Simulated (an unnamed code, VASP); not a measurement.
Sc3W in VASP and in the unnamed code

Contents of INCAR:

```
PREC = Accurate
ENCUT = 600
EDIFF = 1E-6
ISMEAR = 0
SIGMA = 0.1
LREAL = False
LASPH = True
NELM = 60
ALGO = Normal
ISIF = 3
LWAVE = False
LCHARG = False
GGA = PE
IBRION = 2
NSW = 90
EDIFFG = -0.04
```

File KPOINTS:

```
Automatic mesh
0
Gamma
  6 6 2
```

File POSCAR:

```
Sc3W
1.0
    2.9645799200      0.0000000000      0.0000000000
   -1.4822899600      2.5674015200      0.0000000000
    0.0000000000      0.0000000000      8.9118428800
Sc W
3 1
Direct
    0.6666666700      0.3333333300      0.5000000000
    0.3333333300      0.6666666700      0.2567962400
    0.3333333300      0.6666666700      0.7432037600
    0.6666666700      0.3333333300      0.0000000000
```

Input for the unnamed code:

```yaml
crystal:
  lattice:
    - [2.96457992, 0.0, 0.0]
    - [-1.48228996, 2.56740152, 0.0]
    - [0.0, 0.0, 8.91184288]
  atoms:
    - { symbol: Sc, position: [0.66666667, 0.33333333, 0.5] }
    - { symbol: Sc, position: [0.33333333, 0.66666667, 0.25679624] }
    - { symbol: Sc, position: [0.33333333, 0.66666667, 0.74320376] }
    - { symbol: W, position: [0.66666667, 0.33333333, 0.0] }
basis:
  ecutwfc: 420
kpoints:
  mp_grid: { grid: [6, 6, 2] }
hamiltonian:
  xc: pbe
scf:
  occupations: { method: gaussian, width: 0.1 }
  lower_state_search: "off"
output:
  forces: true
  stress: true
  eigenvalues: true
relax:
  adjacent_minimum: "off"
  f_tol: 0.04
  max_steps: 70
  cell: { stress_tol: 0.4 }
```

Change from the starting cell: species swapped into the Zn3Ag type (P-6m2, No. 187).

Alike in both runs: task relaxation of cell and atoms; functional PBE; k mesh 6 × 6 × 2; occupations gaussian, width 0.1 eV; no spin polarisation.

|  | VASP | unnamed code |
| --- | --- | --- |
| version | VASP 6.6.1 | unnamed code |
| potentials or method | VASP PAW PBE potentials, release 64 (Sc_sv, W_sv), cutoff 600 eV | scalar-relativistic, plane waves, PAW |
| valence electrons in the cell | 47 | 47 |

|  | VASP | unnamed code | unnamed code less VASP |
| --- | --- | --- | --- |
| gap on the k mesh at the Fermi level, each at its own relaxed structure (eV) | none | none | - |
| relaxed volume (Å³/atom) | 21.14 | 21.13 | -0.008 |
| relaxed length of the cell vector where the two differ most in proportion (Å) | 10.186 | 10.211 | +0.0248 |

A gap of «none» marks a metal or a gap that the smearing closes.

The k mesh is coarse, so the values compare programs but aren't converged. Neither program's run includes spin-orbit coupling. Noted on VASP's run: the volume moved by over 15 %.

Time and hardware:

- unnamed code: 41 s of wall time on 1 thread of an Arm Neoverse N1, started by `dft run input.yaml --threads 1 --pin off --max-ram 2560MiB --backend cpu --events-out ev --progress --plain --runs-dir out`.

Each time is that of a single run on a host shared with other jobs, which can slow it. The unnamed code's time covers its whole relaxation, of 8 steps. The unnamed code was a development build.
